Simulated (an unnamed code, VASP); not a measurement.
## Two plane-wave programs on B

```xyz
3
Lattice="2.8647 0.0000 0.0000 -1.4323 2.4809 0.0000 0.0000 0.0000 2.8143" Properties=species:S:1:pos:R:3 pbc="T T T"
B     0.0000    1.6539    1.4071
B     0.0000    0.0000    0.0000
B     1.4323    0.8270    1.4071
```

Alike in both runs: functional PBE; k mesh 9 × 9 × 6; occupations gaussian, width 0.1 eV; no spin polarisation.

The unnamed code relaxed the structure, and its values are those at the end. VASP's run is a single point on that final structure, the one shown.

|  | VASP | unnamed code |
| --- | --- | --- |
| version | VASP 6.6.1 | unnamed code |
| potentials or method | VASP PAW PBE potentials, release 64 (B) | scalar-relativistic, plane waves, PAW |
| plane-wave cutoff (eV) | 520 | 420 |
| valence electrons in the cell | 9 | 9 |

```tsv
	VASP	unnamed code	unnamed code less VASP
gap on the k mesh at the Fermi level (eV)	none	none	-
pressure (GPa)	0.1	0.1	+0.01
```

A gap of «none» marks a metal or a gap that the smearing closes.

The k mesh is coarse, so the values compare programs but aren't converged.
